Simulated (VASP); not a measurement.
# SiB5 (P-62m) in VASP: single point with PBE

Aim: the single point of SiB5 with PBE.

Everything below comes from runs of VASP 6.6.1. Logs are shortened: lines on timing, memory, paths and dates and some standing lists are left out, and cuts for length are marked.

### Step 1. The cell of the first run

The structure is hexagonal, space group P-62m (No. 189). The conventional cell has a = 3.444 Å, b = 3.444 Å, c = 4.664 Å, α = 90.00°, β = 90.00°, γ = 120.00°. Within 2.6 Å of Si (site symmetry -62m) lie 12 B at 1.99 to 2.57 Å. Within 2.7 Å of B (site symmetry -6) lie 9 B at 1.99 to 2.61 Å and 3 Si at 1.99 Å. Within 2.7 Å of B (site symmetry m2m) lie 10 B at 1.88 to 2.61 Å and 2 Si at 2.57 Å.

The cell was generated, and may not be a known phase.

### Step 2. Single point, PBE

INCAR

```
SYSTEM = SiB5
ALGO     = Normal         ! electronic algorithm
EDIFF    = 1E-6           ! SCF threshold, eV
ENCUT    = 500            ! plane-wave cutoff, eV
GGA      = PE             ! functional
GGA_COMPAT= .False.      
ISIF     = 2              ! what is computed and relaxed
ISMEAR   = 0              ! smearing method
LASPH    = .True.         ! aspherical terms in the spheres
LCHARG   = .True.         ! write CHGCAR
LELF     = .True.         ! ELF
LREAL    = .False.        ! projectors in reciprocal space
LVHAR    = .True.       
LWAVE    = .False.        ! write WAVECAR
NBANDS   = 18             ! bands
NELM     = 120            ! most SCF steps
PREC     = Accurate       ! precision mode
SIGMA    = 0.1            ! smearing width, eV
```

KPOINTS

```
k-points
0
Gamma
  12 12 8
  0 0 0
```

POSCAR

```
SiB5
1.0
    3.4438224013      0.0000000000      0.0000000000
   -1.7219112006      2.9824376856      0.0000000000
    0.0000000000      0.0000000000      4.6638974775
Si B
1 5
Direct
    0.0000000000      0.0000000000      0.5000000000
    0.3333333333      0.6666666667      0.5000000000
    0.0000000000      0.6845830672      0.0000000000
    0.6845830672      0.0000000000      0.0000000000
    0.3154169328      0.3154169328      0.0000000000
    0.6666666667      0.3333333333      0.5000000000
```

Potentials or basis: VASP PAW PBE potentials, release 64 (Si, B).

Launch:

```console
$ cat potpaw_PBE.64/Si/POTCAR potpaw_PBE.64/B/POTCAR > POTCAR
$ mpirun -np 1 vasp_std > vasp.out
```

OUTCAR:

```text
SYSTEM = SiB5
   EDIFF = 1E-6
   ENCUT = 500
   GGA = PE
   ISIF = 2
   ISMEAR = 0
   LASPH = .True.
   LREAL = .False.
   NELM = 120
   PREC = Accurate

 ion  position               nearest neighbor table
   1  0.000  0.000  0.500-   2 1.99   6 1.99   2 1.99   6 1.99   6 1.99   2 1.99   3 2.57   3 2.57
                             5 2.57   5 2.57   4 2.57   4 2.57
   2  0.333  0.667  0.500-   6 1.99   1 1.99   6 1.99   1 1.99   1 1.99   6 1.99
   3  0.000  0.685  0.000-   5 1.88   4 1.88   4 2.04   5 2.04   5 2.04   4 2.04   1 2.57   1 2.57

   4  0.685  0.000  0.000-   3 1.88   5 1.88   3 2.04   5 2.04   5 2.04   3 2.04   1 2.57   1 2.57

   5  0.315  0.315  0.000-   3 1.88   4 1.88   4 2.04   3 2.04   4 2.04   3 2.04   1 2.57   1 2.57

   6  0.667  0.333  0.500-   2 1.99   1 1.99   2 1.99   1 1.99   1 1.99   2 1.99

  LATTYP: Found a hexagonal cell.
 ALAT       =     3.4438224013
 C/A-ratio  =     1.3542793251

  Lattice vectors:

 A1 = (   3.4438224013,   0.0000000000,   0.0000000000)
 A2 = (  -1.7219112006,   2.9824376856,   0.0000000000)
 A3 = (   0.0000000000,   0.0000000000,   4.6638974775)

Analysis of symmetry for initial positions (statically):
=====================================================================
 Subroutine PRICEL returns:
 Original cell was already a primitive cell.

 Routine SETGRP: Setting up the symmetry group for a
 hexagonal supercell.

 Subroutine GETGRP returns: Found 12 space group operations
 (whereof 12 operations were pure point group operations)
 out of a pool of 24 trial point group operations.

The static configuration has the point symmetry D_3h.

Analysis of symmetry for dynamics (positions and initial velocities):
=====================================================================
 Subroutine PRICEL returns:
 Original cell was already a primitive cell.

 Routine SETGRP: Setting up the symmetry group for a
 hexagonal supercell.

 Subroutine GETGRP returns: Found 12 space group operations
 (whereof 12 operations were pure point group operations)
 out of a pool of 24 trial point group operations.

The dynamic configuration has the point symmetry D_3h.

 Subroutine INISYM returns: Found 12 space group operations
 (whereof 12 operations are pure point group operations),
 and found     1 'primitive' translations

----------------------------------------------------------------------------------------

                                     Primitive cell

  volume of cell :      47.9028

  direct lattice vectors                    reciprocal lattice vectors
     3.443822401  0.000000000  0.000000000     0.290375020  0.167648096  0.000000000
    -1.721911201  2.982437686  0.000000000     0.000000000  0.335296192  0.000000000
     0.000000000  0.000000000  4.663897477     0.000000000  0.000000000  0.214412946

  length of vectors
     3.443822401  3.443822401  4.663897477     0.335296192  0.335296192  0.214412946

  position of ions in fractional coordinates (direct lattice)
     0.000000000  0.000000000  0.500000000
     0.333333333  0.666666667  0.500000000
     0.000000000  0.684583067  0.000000000
     0.684583067  0.000000000  0.000000000
     0.315416933  0.315416933  0.000000000
     0.666666667  0.333333333  0.500000000

  ion indices of the primitive-cell ions
   primitive index   ion index
                 1           1
                 2           2
                 3           3
                 4           4
                 5           5
                 6           6

----------------------------------------------------------------------------------------

 KPOINTS: k-points

Automatic generation of k-mesh.
 Grid dimensions read from file:
 generate k-points for:   12   12    8

 Generating k-lattice:

  Cartesian coordinates                     Fractional coordinates (reciprocal lattice)
     0.024197918  0.013970675  0.000000000     0.083333333  0.000000000  0.000000000
     0.000000000  0.027941349  0.000000000     0.000000000  0.083333333  0.000000000
     0.000000000  0.000000000  0.026801618     0.000000000  0.000000000  0.125000000

  Length of vectors
     0.027941349  0.027941349  0.026801618

  Shift w.r.t. Gamma in fractional coordinates (k-lattice)
     0.000000000  0.000000000  0.000000000

 Subroutine IBZKPT returns following result:
 ===========================================

 Found     95 irreducible k-points:

 Following reciprocal coordinates:
            Coordinates               Weight
  0.000000  0.000000  0.000000      1.000000
  0.083333  0.000000  0.000000      6.000000
  0.166667 -0.000000  0.000000      6.000000
  0.250000 -0.000000  0.000000      6.000000
  0.333333  0.000000  0.000000      6.000000
  0.416667  0.000000  0.000000      6.000000
[... 16 lines left out ...]
  0.250000 -0.000000  0.125000     12.000000
  0.333333  0.000000  0.125000     12.000000
 [... further k-points ...]
   k-points           NKPTS =     95   k-points in BZ     NKDIM =     95   number of bands    NBANDS=     18
   number of dos      NEDOS =    301   number of ions     NIONS =      6
   total plane-waves  NPLWV =  28224
   dimension x,y,z NGX =    28 NGY =   28 NGZ =   36
   dimension x,y,z NGXF=    56 NGYF=   56 NGZF=   72
   ions per type =               1   5
   NGX,Y,Z   is equivalent  to a cutoff of  13.52, 13.52, 12.83 a.u.
   NGXF,Y,Z  is equivalent  to a cutoff of  27.03, 27.03, 25.66 a.u.
 SYSTEM =  SiB5
   PREC   = accura    normal or accurate (medium, high low for compatibility)
   ISTART =      0    job   : 0-new  1-cont  2-samecut
   ICHARG =      2    charge: 1-file 2-atom 10-const
   ISPIN  =      1    spin polarized calculation?
   LNONCOLLINEAR =      F non collinear calculations
   LSORBIT =      F    spin-orbit coupling
   LASPH  =      T    aspherical Exc in radial PAW
   ENCUT  =  500.0 eV  36.75 Ry    6.06 a.u.   6.28  6.28  8.50*2*pi/ulx,y,z
   NELM   =    120;   NELMIN=  2; NELMDL= -5     # of ELM steps
   EDIFF  = 0.1E-05   stopping-criterion for ELM
   LREAL  =      F    real-space projection
   EDIFFG = 0.1E-04   stopping-criterion for IOM
   NSW    =      0    number of steps for IOM
   IBRION =     -1    ionic relax: 0-MD 1-quasi-New 2-CG
   NFREE  =      0    steps in history (QN), initial steepest desc. (CG)
   ISIF   =      2    stress and relaxation
   ISYM   =      2    0-nonsym 1-usesym 2-fastsym
   POTIM  = 0.5000    time-step for ionic-motion
   TEBEG  =    0.0;   TEEND  =   0.0 temperature during run
   PSTRESS=    0.0 pullay stress
   NELECT =      19.0000    total number of electrons
   NUPDOWN=      -1.0000    fix difference up-down
   EMIN   =  10.00;   EMAX   =-10.00  energy-range for DOS
   EFERMI =   0.00;   METHOD = LEGACY
   ISMEAR =     0;   SIGMA  =   0.10  broadening in eV -4-tet -1-fermi 0-gaus
   EFERMI_NEDOS =   21; number of points for ismear=-14 and -15
   IALGO  =     38    algorithm
   IMIX   =      4    mixing-type and parameters
     AMIX     =   0.40;   BMIX     =  1.00
     AMIX_MAG =   1.60;   BMIX_MAG =  1.00
  volume/ion in A,a.u.               =       7.98        53.88
  Fermi-wavevector in a.u.,A,eV,Ry     =   1.202834  2.273026 19.685037  1.446809
  Thomas-Fermi vector in A             =   2.338604
   LORBIT       =      0    0 simple, 1 ext, 2 COOP (PROOUT), +10 PAW based schemes
   GGA     = PE    functional components
   LHFCALC =     F    Hartree Fock is set to
   AEXX    =    0.0000 exact exchange contribution
   IVDW    =     0    specifies the selected vdW correction
   LEPSILON=     F    determine dielectric tensor
   LRPA    =     F    only Hartree local field effects (RPA)
 non-spin polarized calculation
 Gauss-broadening in eV      SIGMA  =   0.10
  energy-cutoff  :      500.00
  volume of cell :       47.90
 maximum number of plane-waves:      1233
 NGX is ok and might be reduce to    28

 number of electron      19.0000000 magnetization

 Free energy of the ion-electron system (eV)
  ---------------------------------------------------
  ext. energy  EPLUGINS =         0.00000000
  ---------------------------------------------------
  free energy    TOTEN  =       -30.57804160 eV

  energy without entropy =      -30.56862228  energy(sigma->0) =      -30.57333194

 E-fermi :   8.7592     XC(G=0): -12.0088

 val. band max:        8.7480844040   @ k =   0.0833   0.0833   0.3750
 cond. band min:       8.7822098611   @ k =   0.3333   0.1667   0.5000
 fundamental gap:      0.0341254571
 Fermi energy:         8.7592156459

 k-point     1 :       0.0000    0.0000    0.0000
  band No.  band energies     occupation
      1      -7.7231      2.00000
      2      -2.8048      2.00000
      3      -0.4453      2.00000
      4       4.5082      2.00000
      5       4.5082      2.00000
      6       5.0429      2.00000
[... 10 lines left out ...]
     17      12.9825      0.00000
     18      13.5949      0.00000

 k-point     2 :       0.0833    0.0000    0.0000
  band No.  band energies     occupation
      1      -7.6264      2.00000
      2      -2.7239      2.00000
      3      -0.3349      2.00000
      4       3.3220      2.00000
      5       3.8270      2.00000
      6       4.5120      2.00000
[... 10 lines left out ...]
     17      13.4460      0.00000
     18      13.8430      0.00000

 k-point     3 :       0.1667   -0.0000    0.0000
  band No.  band energies     occupation
      1      -7.3366      2.00000
      2      -2.4823      2.00000
      3      -0.0038      2.00000
      4       1.5975      2.00000
      5       2.9551      2.00000
      6       3.7768      2.00000
[... 10 lines left out ...]
     17      13.8115      0.00000
     18      14.3656      0.00000

 k-point     4 :       0.2500   -0.0000    0.0000
  band No.  band energies     occupation
      1      -6.8554      2.00000
      2      -2.0852      2.00000
      3      -0.0664      2.00000
      4       0.5468      2.00000
      5       2.2379      2.00000
      6       3.0081      2.00000
[... 10 lines left out ...]
     17      14.6142      0.00000
     18      15.5359      0.00000

 k-point     5 :       0.3333    0.0000    0.0000
  band No.  band energies     occupation
      1      -6.1868      2.00000
      2      -1.7134      2.00000
      3      -1.4241      2.00000
      4       1.3146      2.00000
      5       1.6998      2.00000
      6       2.1445      2.00000
[... 10 lines left out ...]
     17      15.6291      0.00000
     18      16.9104      0.00000

 k-point     6 :       0.4167    0.0000    0.0000
  band No.  band energies     occupation
      1      -5.3432      2.00000
      2      -2.9983      2.00000
      3      -0.8278      2.00000
      4       1.0755      2.00000
      5       1.4744      2.00000
      6       2.2941      2.00000
[... 307 lines left out ...]
 k-point    21 :       0.0833    0.0000    0.1250
  band No.  band energies     occupation
      1      -7.5400      2.00000
      2      -3.3195      2.00000
      3       0.4338      2.00000
      4       3.3803      2.00000
      5       3.8716      2.00000
      6       4.5161      2.00000
[... 10 lines left out ...]
     17      13.5404      0.00000
     18      14.1469      0.00000

 k-point    22 :       0.1667   -0.0000    0.1250
  band No.  band energies     occupation
      1      -7.2503      2.00000
      2      -3.0604      2.00000
      3       0.7413      2.00000
      4       1.6727      2.00000
      5       2.9997      2.00000
      6       3.7467      2.00000
[... 10 lines left out ...]
     17      13.9555      0.00000
     18      14.3997      0.00000

 k-point    23 :       0.2500   -0.0000    0.1250
  band No.  band energies     occupation
      1      -6.7693      2.00000
      2      -2.6334      2.00000
      3       0.0003      2.00000
      4       1.2721      2.00000
      5       2.2797      2.00000
      6       2.8948      2.00000
[... 10 lines left out ...]
     17      14.5282      0.00000
     18      15.5376      0.00000

 k-point    24 :       0.3333    0.0000    0.1250
  band No.  band energies     occupation
      1      -6.1009      2.00000
      2      -2.0627      2.00000
      3      -1.5118      2.00000
      4       1.6572      2.00000
      5       1.9260      2.00000
      6       2.0349      2.00000
[... 10 lines left out ...]
     17      15.5742      0.00000
     18      16.7170      0.00000

 [... further k-points ...]

------------------------ aborting loop because EDIFF is reached ----------------------------------------

  FORCE on cell =-STRESS in cart. coord.  units (eV):
  Direction    XX          YY          ZZ          XY          YZ          ZX
  --------------------------------------------------------------------------------------
  -------------------------------------------------------------------------------------
  Total       -0.0463630     -0.0463630      0.0078165     -0.0000000      0.0000000     -0.0000000
  in kB       -1.5506747     -1.5506747      0.2614327     -0.0000000      0.0000000     -0.0000000
  external PRESSURE =      -0.9466389 kB  Pullay stress =       0.0000000 kB

 VOLUME and BASIS-vectors are now :
 -----------------------------------------------------------------------------
  energy-cutoff  :      500.00
  volume of cell :       47.90
      direct lattice vectors                 reciprocal lattice vectors
     3.443822401  0.000000000  0.000000000     0.290375020  0.167648096  0.000000000
    -1.721911201  2.982437686  0.000000000     0.000000000  0.335296192  0.000000000
     0.000000000  0.000000000  4.663897477     0.000000000  0.000000000  0.214412946

 POSITION                                       TOTAL-FORCE (eV/Angst)
 -----------------------------------------------------------------------------------
      0.00000      0.00000      2.33195         0.000000     -0.000000      0.000000
     -0.00000      1.98829      2.33195         0.000000     -0.000000      0.000000
     -1.17879      2.04173      0.00000        -0.000227      0.000393      0.000000
      2.35758      0.00000      0.00000         0.000454     -0.000000      0.000000
      0.54312      0.94071      0.00000        -0.000227     -0.000393     -0.000000
      1.72191      0.99415      2.33195         0.000000     -0.000000      0.000000
 -----------------------------------------------------------------------------------
    total drift:                               -0.000000     -0.000000     -0.000000

  FREE ENERGIE OF THE ION-ELECTRON SYSTEM (eV)
  ---------------------------------------------------
  free  energy   TOTEN  =       -30.5780415982 eV

  energy  without entropy=      -30.5686222787  energy(sigma->0) =      -30.57333194
```

It took 85 s on 1 thread of Intel Xeon (Emerald Rapids), shared host; peak memory 0.2 GiB.

Results:

```
Free energy            : -30.5780 eV
Pressure               : -0.1 GPa
Band gap on the k mesh : zero (an odd number of electrons rules out a gap without spin polarisation)
```

Caveat: an odd number of electrons without spin polarisation forces a metal; a magnetic or distorted state may lie lower.

The gap in the log of VASP goes by the Fermi energy; the results here count the filled bands.